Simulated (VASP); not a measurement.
Wanted: the native input for a VASP 6.6.1 run.

| Property | Result |
| --- | --- |
| Task | electric field gradients |
| Functional | PBE |
| Potentials or basis | VASP PAW PBE potentials, release 64 (Pb_d, O) |
| Cutoff | 520 eV |
| k mesh | 5 × 8 × 5 |
| Occupations | fermi-dirac, width 0.01 eV |
| Spin | no spin polarisation |
| Dipole correction | no |
| Further INCAR settings | ALGO = Normal; EDIFF = 1e-08; NBANDS = 64 |

The structure of PbO2 lies in POSCAR:

```
PbO2
1.0
    5.2980000000      0.0000000000      0.0000000000
    0.0000000000      3.2690000000      0.0000000000
    0.0000000000      0.0000000000      6.2390000000
Pb O
4 8
Direct
    0.2560000000      0.2500000000      0.8910000000
    0.7440000000      0.7500000000      0.1090000000
    0.7560000000      0.2500000000      0.6090000000
    0.2440000000      0.7500000000      0.3910000000
    0.3610000000      0.2500000000      0.5870000000
    0.6390000000      0.7500000000      0.4130000000
    0.8610000000      0.2500000000      0.9130000000
    0.1390000000      0.7500000000      0.0870000000
    0.0390000000      0.7500000000      0.6780000000
    0.9610000000      0.2500000000      0.3220000000
    0.5390000000      0.7500000000      0.8220000000
    0.4610000000      0.2500000000      0.1780000000
```

One way to write it, as run:

INCAR

```
ALGO = Normal
EDIFF = 1E-8
ENCUT = 520
GGA = PE
GGA_COMPAT = F
ISIF = 2
ISMEAR = -1
LASPH = T
LCHARG = F
LEFG = T
LREAL = F
LWAVE = F
NBANDS = 64
NELM = 120
PREC = Accurate
SIGMA = 0.01
```

KPOINTS

```
k-points
0
Gamma
  5 8 5
```

Potentials or basis: VASP PAW PBE potentials, release 64 (Pb_d, O).

Run with:

```bash
$ cat potpaw_PBE.64/Pb_d/POTCAR potpaw_PBE.64/O/POTCAR > POTCAR
$ mpirun -np 1 vasp_std > vasp.out
```

Results of the run:

```json
{"Pressure": "89.2 GPa", "Largest force": "2.016 eV/Å", "Band gap on the k mesh": "zero (bands 52 and 53 overlap by 0.02 eV)", "Largest electric field gradient by atom": "Pb -266.2; O +42.7, +9.0 (each value once) V/Å²"}
```

Caveat: the stress differs along the axes, from 84 to 94 GPa; semilocal functionals underestimate gaps, and a narrow one can read as zero; without QUAD_EFG the Cq values of the log hold for a quadrupole moment of 1 mb, not for the nuclei; spin-orbit coupling is left out, which moves the levels of the heavy elements; forces of over 1 eV/Å act on the atoms, so gaps and moduli don't describe the material at rest.

It took 10 min on 1 thread of Intel Xeon 8259CL (shared host), peak memory 0.35 GiB.
